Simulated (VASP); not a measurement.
# LiZrSi (P4/nmm) in VASP: further runs

The runs below take LiZrSi through single point, with PBE.

Program: VASP 6.6.1. These are calculated values, not measurements. Logs are shortened: lines on timing, memory, paths and dates and some standing lists are left out, and cuts for length are marked.

## (1) The cell of the first run

It takes space group P4/nmm (No. 129, tetragonal). The conventional cell has a = 3.271 Å, b = 3.271 Å, c = 8.415 Å, α = 90.00°, β = 90.00°, γ = 90.00°. Si (site symmetry -4m2) has 4 Si at 2.31 Å and 4 Zr at 2.50 Å within 3.1 Å. Zr (site symmetry 4mm) has 4 Si at 2.50 Å and 4 Li at 2.59 Å and 4 Zr at 3.27 Å within 3.3 Å. Li (site symmetry 4mm) has 5 Zr at 2.59 to 3.46 Å and 8 Li at 3.25 to 3.27 Å and 4 Si at 3.47 Å within 3.5 Å.

## (2) Single point, PBE

INCAR

```
SYSTEM = LiZrSi
PREC     = Accurate       ! precision mode
ENCUT    = 750            ! plane-wave cutoff, eV
EDIFF    = 1E-6           ! SCF threshold, eV
ISMEAR   = -1             ! smearing method
SIGMA    = 0.1            ! smearing width, eV
LREAL    = .FALSE.        ! projectors in reciprocal space
LASPH    = .TRUE.         ! aspherical terms in the spheres
NELM     = 120            ! most SCF steps
ALGO     = Normal         ! electronic algorithm
ISIF     = 2              ! what is computed and relaxed
LWAVE    = .FALSE.        ! write WAVECAR
LCHARG   = .FALSE.        ! write CHGCAR
GGA      = PE             ! functional
NBANDS   = 28             ! bands
GGA_COMPAT= .FALSE.
```

KPOINTS

```
Automatic mesh
0
G
  6 6 2
  0 0 0
```

POSCAR

```
LiZrSi
1.0
    3.2706940000      0.0000000000      0.0000000000
    0.0000000000      3.2706940000      0.0000000000
    0.0000000000      0.0000000000      8.4150390000
Si Zr Li
2 2 2
Direct
    0.0000000000      0.0000000000      0.0000000000
    0.5000000000      0.5000000000      0.0000000000
    0.0000000000      0.5000000000      0.2250000000
    0.5000000000      0.0000000000      0.7750000000
    0.0000000000      0.5000000000      0.6360000000
    0.5000000000      0.0000000000      0.3640000000
```

Potentials or basis: VASP PAW PBE potentials, release 64 (Si, Zr_sv, Li_sv).

Run with:

```sh
$ cat potpaw_PBE.64/Si/POTCAR potpaw_PBE.64/Zr_sv/POTCAR potpaw_PBE.64/Li_sv/POTCAR > POTCAR
$ mpirun -np 1 vasp_std > vasp.out
```

OUTCAR:

```text
SYSTEM = LiZrSi
   PREC = Accurate
   ENCUT = 750
   EDIFF = 1E-6
   ISMEAR = -1
   LREAL = .FALSE.
   LASPH = .TRUE.
   NELM = 120
   ISIF = 2
   GGA = PE

 ion  position               nearest neighbor table
   1  0.000  0.000  0.000-   2 2.31   2 2.31   2 2.31   2 2.31   3 2.50   4 2.50   4 2.50   3 2.50

   2  0.500  0.500  0.000-   1 2.31   1 2.31   1 2.31   1 2.31   4 2.50   4 2.50   3 2.50   3 2.50

   3  0.000  0.500  0.225-   1 2.50   2 2.50   1 2.50   2 2.50   6 2.59   6 2.59   6 2.59   6 2.59

   4  0.500  0.000  0.775-   1 2.50   2 2.50   2 2.50   1 2.50   5 2.59   5 2.59   5 2.59   5 2.59

   5  0.000  0.500  0.636-   4 2.59   4 2.59   4 2.59   4 2.59
   6  0.500  0.000  0.364-   3 2.59   3 2.59   3 2.59   3 2.59

  LATTYP: Found a simple tetragonal cell.
 ALAT       =     3.2706940000
 C/A-ratio  =     2.5728603776

  Lattice vectors:

 A1 = (   3.2706940000,   0.0000000000,   0.0000000000)
 A2 = (   0.0000000000,   3.2706940000,   0.0000000000)
 A3 = (   0.0000000000,   0.0000000000,   8.4150390000)

Analysis of symmetry for initial positions (statically):
=====================================================================
 Subroutine PRICEL returns:
 Original cell was already a primitive cell.

 Routine SETGRP: Setting up the symmetry group for a
 simple tetragonal supercell.

 Subroutine GETGRP returns: Found 16 space group operations
 (whereof  8 operations were pure point group operations)
 out of a pool of 16 trial point group operations.

The static configuration has the point symmetry D_2d.
 The point group associated with its full space group is D_4h.

Analysis of symmetry for dynamics (positions and initial velocities):
=====================================================================
 Subroutine PRICEL returns:
 Original cell was already a primitive cell.

 Routine SETGRP: Setting up the symmetry group for a
 simple tetragonal supercell.

 Subroutine GETGRP returns: Found 16 space group operations
 (whereof  8 operations were pure point group operations)
 out of a pool of 16 trial point group operations.

The dynamic configuration has the point symmetry D_2d.
 The point group associated with its full space group is D_4h.

 Subroutine INISYM returns: Found 16 space group operations
 (whereof  8 operations are pure point group operations),
 and found     1 'primitive' translations

----------------------------------------------------------------------------------------

                                     Primitive cell

  volume of cell :      90.0194

  direct lattice vectors                    reciprocal lattice vectors
     3.270694000  0.000000000  0.000000000     0.305745508  0.000000000  0.000000000
     0.000000000  3.270694000  0.000000000     0.000000000  0.305745508  0.000000000
     0.000000000  0.000000000  8.415039000     0.000000000  0.000000000  0.118834862

  length of vectors
     3.270694000  3.270694000  8.415039000     0.305745508  0.305745508  0.118834862

  position of ions in fractional coordinates (direct lattice)
     0.000000000  0.000000000  0.000000000
     0.500000000  0.500000000  0.000000000
     0.000000000  0.500000000  0.225000000
     0.500000000  0.000000000  0.775000000
     0.000000000  0.500000000  0.636000000
     0.500000000  0.000000000  0.364000000

  ion indices of the primitive-cell ions
   primitive index   ion index
                 1           1
                 2           2
                 3           3
                 4           4
                 5           5
                 6           6

----------------------------------------------------------------------------------------

 KPOINTS: Automatic mesh

Automatic generation of k-mesh.
 Grid dimensions read from file:
 generate k-points for:    6    6    2

 Generating k-lattice:

  Cartesian coordinates                     Fractional coordinates (reciprocal lattice)
     0.050957585  0.000000000  0.000000000     0.166666667  0.000000000  0.000000000
     0.000000000  0.050957585  0.000000000     0.000000000  0.166666667  0.000000000
     0.000000000  0.000000000  0.059417431     0.000000000  0.000000000  0.500000000

  Length of vectors
     0.050957585  0.050957585  0.059417431

  Shift w.r.t. Gamma in fractional coordinates (k-lattice)
     0.000000000  0.000000000  0.000000000

 Subroutine IBZKPT returns following result:
 ===========================================

 Found     20 irreducible k-points:

 Following reciprocal coordinates:
            Coordinates               Weight
  0.000000  0.000000  0.000000      1.000000
  0.166667  0.000000  0.000000      4.000000
  0.333333  0.000000  0.000000      4.000000
  0.500000  0.000000  0.000000      2.000000
  0.166667  0.166667  0.000000      4.000000
  0.333333  0.166667  0.000000      8.000000
[... 12 lines left out ...]
  0.500000  0.333333  0.500000      4.000000
  0.500000  0.500000  0.500000      1.000000
   k-points           NKPTS =     20   k-points in BZ     NKDIM =     20   number of bands    NBANDS=     28
   number of dos      NEDOS =    301   number of ions     NIONS =      6
   total plane-waves  NPLWV =  72000
   dimension x,y,z NGX =    30 NGY =   30 NGZ =   80
   dimension x,y,z NGXF=    60 NGYF=   60 NGZF=  160
   ions per type =               2   2   2
   NGX,Y,Z   is equivalent  to a cutoff of  15.25, 15.25, 15.80 a.u.
   NGXF,Y,Z  is equivalent  to a cutoff of  30.50, 30.50, 31.61 a.u.
 SYSTEM =  LiZrSi
   PREC   = accura    normal or accurate (medium, high low for compatibility)
   ISTART =      0    job   : 0-new  1-cont  2-samecut
   ICHARG =      2    charge: 1-file 2-atom 10-const
   ISPIN  =      1    spin polarized calculation?
   LNONCOLLINEAR =      F non collinear calculations
   LSORBIT =      F    spin-orbit coupling
   LASPH  =      T    aspherical Exc in radial PAW
   ENCUT  =  750.0 eV  55.12 Ry    7.42 a.u.   7.30  7.30 18.79*2*pi/ulx,y,z
   NELM   =    120;   NELMIN=  2; NELMDL= -5     # of ELM steps
   EDIFF  = 0.1E-05   stopping-criterion for ELM
   LREAL  =      F    real-space projection
   EDIFFG = 0.1E-04   stopping-criterion for IOM
   NSW    =      0    number of steps for IOM
   IBRION =     -1    ionic relax: 0-MD 1-quasi-New 2-CG
   NFREE  =      0    steps in history (QN), initial steepest desc. (CG)
   ISIF   =      2    stress and relaxation
   ISYM   =      2    0-nonsym 1-usesym 2-fastsym
   POTIM  = 0.5000    time-step for ionic-motion
   TEBEG  =    0.0;   TEEND  =   0.0 temperature during run
   PSTRESS=    0.0 pullay stress
   NELECT =      38.0000    total number of electrons
   NUPDOWN=      -1.0000    fix difference up-down
   EMIN   =  10.00;   EMAX   =-10.00  energy-range for DOS
   EFERMI =   0.00;   METHOD = LEGACY
   ISMEAR =    -1;   SIGMA  =   0.10  broadening in eV -4-tet -1-fermi 0-gaus
   EFERMI_NEDOS =   21; number of points for ismear=-14 and -15
   IALGO  =     38    algorithm
   IMIX   =      4    mixing-type and parameters
     AMIX     =   0.40;   BMIX     =  1.00
     AMIX_MAG =   1.60;   BMIX_MAG =  1.00
  volume/ion in A,a.u.               =      15.00       101.25
  Fermi-wavevector in a.u.,A,eV,Ry     =   1.228073  2.320721 20.519794  1.508162
  Thomas-Fermi vector in A             =   2.363012
   LORBIT       =      0    0 simple, 1 ext, 2 COOP (PROOUT), +10 PAW based schemes
   GGA     = PE    functional components
   LHFCALC =     F    Hartree Fock is set to
   AEXX    =    0.0000 exact exchange contribution
   IVDW    =     0    specifies the selected vdW correction
   LEPSILON=     F    determine dielectric tensor
   LRPA    =     F    only Hartree local field effects (RPA)
 non-spin polarized calculation
  energy-cutoff  :      750.00
  volume of cell :       90.02
 maximum number of plane-waves:      4228
 NGX is ok and might be reduce to    30

 number of electron      38.0000001 magnetization

 Free energy of the ion-electron system (eV)
  ---------------------------------------------------
  ext. energy  EPLUGINS =         0.00000000
  ---------------------------------------------------
  free energy    TOTEN  =       -27.96639117 eV

  energy without entropy =      -27.78213777  energy(sigma->0) =      -27.87426447

 E-fermi :   8.1782     XC(G=0): -10.6413

 val. band max:        8.1676480652   @ k =   0.3333   0.0000   0.5000
 cond. band min:       8.1987095638   @ k =   0.3333   0.1667   0.5000
 fundamental gap:      0.0310614986
 Fermi energy:         8.1782300266

 k-point     1 :       0.0000    0.0000    0.0000
  band No.  band energies     occupation
      1     -39.6349      2.00000
      2     -39.6315      2.00000
      3     -37.7924      2.00000
      4     -37.7866      2.00000
      5     -18.0831      2.00000
      6     -17.9812      2.00000
[... 20 lines left out ...]
     27      12.6182      0.00000
     28      13.1988      0.00000

 k-point     2 :       0.1667    0.0000    0.0000
  band No.  band energies     occupation
      1     -39.6221      2.00000
      2     -39.6192      2.00000
      3     -37.7938      2.00000
      4     -37.7887      2.00000
      5     -18.0602      2.00000
      6     -17.9703      2.00000
[... 20 lines left out ...]
     27      13.5796      0.00000
     28      14.1015      0.00000

 k-point     3 :       0.3333    0.0000    0.0000
  band No.  band energies     occupation
      1     -39.5962      2.00000
      2     -39.5946      2.00000
      3     -37.7963      2.00000
      4     -37.7934      2.00000
      5     -18.0217      2.00000
      6     -17.9620      2.00000
[... 20 lines left out ...]
     27      13.6748      0.00000
     28      13.7519      0.00000

 k-point     4 :       0.5000    0.0000    0.0000
  band No.  band energies     occupation
      1     -39.5827      2.00000
      2     -39.5827      2.00000
      3     -37.7968      2.00000
      4     -37.7968      2.00000
      5     -18.0844      2.00000
      6     -18.0844      2.00000
[... 20 lines left out ...]
     27      13.6872      0.00000
     28      13.6950      0.00000

 k-point     5 :       0.1667    0.1667    0.0000
  band No.  band energies     occupation
      1     -39.6100      2.00000
      2     -39.6075      2.00000
      3     -37.7945      2.00000
      4     -37.7901      2.00000
      5     -18.0376      2.00000
      6     -17.9584      2.00000
[... 20 lines left out ...]
     27      14.3582      0.00000
     28      14.7080      0.00000

 k-point     6 :       0.3333    0.1667    0.0000
  band No.  band energies     occupation
      1     -39.5853      2.00000
      2     -39.5839      2.00000
      3     -37.7958      2.00000
      4     -37.7933      2.00000
      5     -17.9996      2.00000
      6     -17.9477      2.00000
[... 339 lines left out ...]
      5     -18.0695      2.00000
      6     -18.0695      2.00000
[... 20 lines left out ...]
     27      13.8213      0.00000
     28      13.8213      0.00000

 k-point    18 :       0.3333    0.3333    0.5000
  band No.  band energies     occupation
      1     -39.5632      2.00000
      2     -39.5625      2.00000
      3     -37.7947      2.00000
      4     -37.7932      2.00000
      5     -17.9609      2.00000
      6     -17.9238      2.00000
[... 20 lines left out ...]
     27      13.4629      0.00000
     28      13.8447      0.00000

 k-point    19 :       0.5000    0.3333    0.5000
  band No.  band energies     occupation
      1     -39.5519      2.00000
      2     -39.5519      2.00000
      3     -37.7937      2.00000
      4     -37.7937      2.00000
      5     -18.0394      2.00000
      6     -18.0394      2.00000
[... 20 lines left out ...]
     27      13.7564      0.00000
     28      13.7564      0.00000

 k-point    20 :       0.5000    0.5000    0.5000
  band No.  band energies     occupation
      1     -39.5416      2.00000
      2     -39.5416      2.00000
      3     -37.7926      2.00000
      4     -37.7926      2.00000
      5     -18.0329      2.00000
      6     -18.0329      2.00000
[... 20 lines left out ...]
     27      14.0480      0.00000
     28      14.0480      0.00000

------------------------ aborting loop because EDIFF is reached ----------------------------------------

  FORCE on cell =-STRESS in cart. coord.  units (eV):
  Direction    XX          YY          ZZ          XY          YZ          ZX
  --------------------------------------------------------------------------------------
  -------------------------------------------------------------------------------------
  Total       19.9020430     19.9020430     22.1750803      0.0000000      0.0000000      0.0000000
  in kB      354.2193490    354.2193490    394.6751851      0.0000000      0.0000000      0.0000000
  external PRESSURE =     367.7046277 kB  Pullay stress =       0.0000000 kB

 VOLUME and BASIS-vectors are now :
 -----------------------------------------------------------------------------
  energy-cutoff  :      750.00
  volume of cell :       90.02
      direct lattice vectors                 reciprocal lattice vectors
     3.270694000  0.000000000  0.000000000     0.305745508  0.000000000  0.000000000
     0.000000000  3.270694000  0.000000000     0.000000000  0.305745508  0.000000000
     0.000000000  0.000000000  8.415039000     0.000000000  0.000000000  0.118834862

 POSITION                                       TOTAL-FORCE (eV/Angst)
 -----------------------------------------------------------------------------------
      0.00000      0.00000      0.00000         0.000000      0.000000     -0.000000
      1.63535      1.63535      0.00000         0.000000      0.000000     -0.000000
      0.00000      1.63535      1.89338         0.000000      0.000000      4.248260
      1.63535      0.00000      6.52166        -0.000000      0.000000     -4.248260
      0.00000      1.63535      5.35196         0.000000      0.000000     -2.071341
      1.63535      0.00000      3.06307         0.000000      0.000000      2.071341
 -----------------------------------------------------------------------------------
    total drift:                                0.000000      0.000000      0.000000

  FREE ENERGIE OF THE ION-ELECTRON SYSTEM (eV)
  ---------------------------------------------------
  free  energy   TOTEN  =       -27.9663911660 eV

  energy  without entropy=      -27.7821377726  energy(sigma->0) =      -27.87426447
```

Run time: 1.9 min. Hardware: 1 thread of Intel Xeon 8481C, shared host; peak memory 0.29 GiB.

Results:

| Quantity | Value |
| --- | --- |
| Free energy | -27.9664 eV |
| Pressure | 36.8 GPa |
| Largest force | 4.248 eV/Å |
| Band gap on the k mesh | zero (bands 19 and 20 overlap by 0.97 eV) |

Forces in eV/Å, atoms in the order of the input:
```
Si   0.000  0.000  0.000
Si   0.000  0.000  0.000
Zr   0.000  0.000  4.248
Zr   0.000  0.000 -4.248
Li   0.000  0.000 -2.071
Li   0.000  0.000  2.071
```

Stress tensor (GPa, compression positive):
```
35.42  0.00  0.00
 0.00 35.42  0.00
 0.00  0.00 39.47
```

Caveat: the k points lie up to 0.37 Å⁻¹ apart, too coarse for converged energies and pressures of a metal; forces of over 1 eV/Å act on the atoms, so gaps and moduli don't describe the material at rest.

## (3) Single point, PBE

INCAR

```
SYSTEM = LiZrSi
PREC = Accurate
ENCUT = 750
EDIFF = 1E-6
ISMEAR = -5
SIGMA = 0.1
LREAL = .False.
LASPH = .True.
NELM = 120
ALGO = Normal
ISIF = 2
LWAVE = .False.
LCHARG = .True.
GGA = PE
LELF = .True.
LVHAR = .True.
NBANDS = 28
GGA_COMPAT = .False.
```

KPOINTS

```
regular mesh
0
Gamma
  6 6 2
  0 0 0
```

POSCAR is that of step 2.

Potentials or basis: VASP PAW PBE potentials, release 64 (Si, Zr_sv, Li_sv).

Run with:

```sh
$ cat potpaw_PBE.64/Si/POTCAR potpaw_PBE.64/Zr_sv/POTCAR potpaw_PBE.64/Li_sv/POTCAR > POTCAR
$ mpirun -np 1 vasp_std > vasp.out
```

Wall time 2.3 min (1 thread of Intel Xeon 8481C, shared host); peak memory 0.3 GiB.

The run converged. Its results:

- Free energy: -27.8929 eV
- Pressure: 36.6 GPa
- Largest force: 4.376 eV/Å
- Band gap on the k mesh: zero (bands 19 and 20 overlap by 0.98 eV)

Forces in eV/Å, atoms in the order of the input:
```
Si   0.000  0.000  0.000
Si   0.000  0.000  0.000
Zr   0.000  0.000  4.376
Zr   0.000  0.000 -4.376
Li   0.000  0.000 -2.081
Li   0.000  0.000  2.081
```

Stress tensor (GPa, compression positive):
```
34.97  0.00  0.00
 0.00 34.97  0.00
 0.00  0.00 39.88
```

Levels at points of the mesh, in eV from the Fermi level:
```
           k point  band 16  band 17  band 18  band 19  band 20  band 21  band 22  band 23
(0.00, 0.00, 0.00)    -2.44    -1.99    -1.70    -0.40     1.47     1.73     1.73     3.83
(0.50, 0.00, 0.00)    -0.84    -0.30    -0.30    -0.09    -0.09     1.28     1.28     1.72
(0.50, 0.50, 0.00)    -1.76    -1.43    -1.43    -0.08    -0.08     1.97     1.97     2.79
(0.00, 0.00, 0.50)    -2.43    -2.43    -1.72    -0.08     1.58     1.58     2.02     3.29
(0.50, 0.00, 0.50)    -0.99    -0.32    -0.32    -0.17    -0.17     1.16     1.16     1.77
(0.50, 0.50, 0.50)    -1.98    -1.44    -1.44     0.74     0.74     1.27     1.27     2.99
```

Caveat: the k points lie up to 0.37 Å⁻¹ apart, too coarse for converged energies and pressures of a metal; forces of over 1 eV/Å act on the atoms, so gaps and moduli don't describe the material at rest; tetrahedron occupations give inexact forces and stress in metals.

## (4) Single point, PBE

INCAR

```
PREC = Accurate
ENCUT = 750
EDIFF = 1E-6
ISMEAR = -1
SIGMA = 0.1
LREAL = False
LASPH = True
NELM = 120
ALGO = Normal
ISIF = 2
LWAVE = False
LCHARG = False
GGA = PE
NBANDS = 28
ISYM = 0
GGA_COMPAT = False
```

KPOINTS

```
Automatic mesh
0
Gamma
  6 6 2
```

POSCAR is that of step 3.

Run with:

```sh
$ cat potpaw_PBE.64/Si/POTCAR potpaw_PBE.64/Zr_sv/POTCAR potpaw_PBE.64/Li_sv/POTCAR > POTCAR
$ mpirun -np 1 vasp_std > vasp.out
```

It took 3 min on 1 thread of Intel Xeon 8481C, shared host; peak memory 0.35 GiB.

Results (log left out):

```yaml
Free_energy: -27.9664 eV
Pressure: 36.8 GPa
Largest_force: 4.249 eV/Å
Band_gap_on_the_k_mesh: zero (bands 19 and 20 overlap by 0.97 eV)
```

Forces in eV/Å, atoms in the order of the input:
```
Si   0.000  0.000  0.000
Si   0.000  0.000  0.000
Zr   0.000  0.000  4.249
Zr   0.000  0.000 -4.248
Li   0.000  0.000 -2.072
Li   0.000  0.000  2.072
```

Stress tensor (GPa, compression positive):
```
35.42  0.00  0.00
 0.00 35.42  0.00
 0.00  0.00 39.47
```

Levels at points of the mesh, in eV from the Fermi level:
| k point | band 17 | band 18 | band 19 | band 20 | band 21 | band 22 |
| --- | --- | --- | --- | --- | --- | --- |
| (0.00, 0.00, 0.00) | -2.02 | -1.72 | -0.46 | 1.44 | 1.69 | 1.69 |
| (0.50, 0.00, 0.00) | -0.35 | -0.35 | -0.12 | -0.12 | 1.25 | 1.25 |
| (0.00, 0.50, 0.00) | -0.35 | -0.35 | -0.12 | -0.12 | 1.25 | 1.25 |
| (0.50, 0.50, 0.00) | -1.47 | -1.47 | -0.10 | -0.10 | 1.94 | 1.94 |
| (0.00, 0.00, 0.50) | -2.49 | -1.74 | -0.13 | 1.55 | 1.55 | 2.00 |
| (0.50, 0.00, 0.50) | -0.37 | -0.37 | -0.20 | -0.20 | 1.14 | 1.14 |
| (0.00, 0.50, 0.50) | -0.37 | -0.37 | -0.20 | -0.20 | 1.14 | 1.14 |
| (0.50, 0.50, 0.50) | -1.48 | -1.48 | 0.71 | 0.71 | 1.25 | 1.25 |

Caveat: the k points lie up to 0.37 Å⁻¹ apart, too coarse for converged energies and pressures of a metal; forces of over 1 eV/Å act on the atoms, so gaps and moduli don't describe the material at rest.

The gap in the log of VASP goes by the Fermi energy; the results here count the filled bands.